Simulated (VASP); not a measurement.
Runs of VASP 6.6.1 on Y. The structure is hexagonal, space group P6_3/mmc (No. 194). Conventional cell: a = 3.651 Å, b = 3.651 Å, c = 5.747 Å, α = 90.00°, β = 90.00°, γ = 120.00°. Within 4.7 Å of Y (site symmetry -6m2) lie 12 Y at 3.56 to 3.65 Å. 

```csv
level,spin,k mesh,smearing,gap on the mesh (eV),pressure (GPa)
PBE,off,6 × 6 × 4,methfessel-paxton 0.16 eV,none,-0.4
PBE,off,6 × 6 × 4,fermi-dirac 0.025852 eV,none,-0.4
PBE,"non-collinear, zero start, SOC",2 × 2 × 1,fermi-dirac 0.25852 eV,-,-7.4
revPBE,off,2 × 6 × 4,gaussian 0.1 eV,none,(a)
```

Alike in all rows: task single point; potentials or basis VASP PAW PBE potentials, release 64 (Y_sv); cell as given; cutoff (eV) 500.

Problem. Estimate the missing entries.

Solution. (a) -1.2.

Caveats: some runs use coarse meshes; so wide a smearing shifts energies and pressures (at least some runs); the PAW data sets were made with another functional, which shifts forces and pressure a little (at least some runs).

A k mesh can miss the band edges, and rows without SOC leave out spin-orbit coupling on Y.

A gap of «none» marks levels without a gap at the run's occupations.

Wall time of the runs with 2 atoms in the input: PBE single point with spin-orbit coupling, 35 s; revPBE single point, 44 s; PBE single point (2 runs), 38 to 58 s each. They ran on one MPI rank of Intel Xeon (Emerald Rapids) or Intel Xeon 8481C. Each time covers all that its run computed. The hosts were shared with other jobs, which can slow a run.
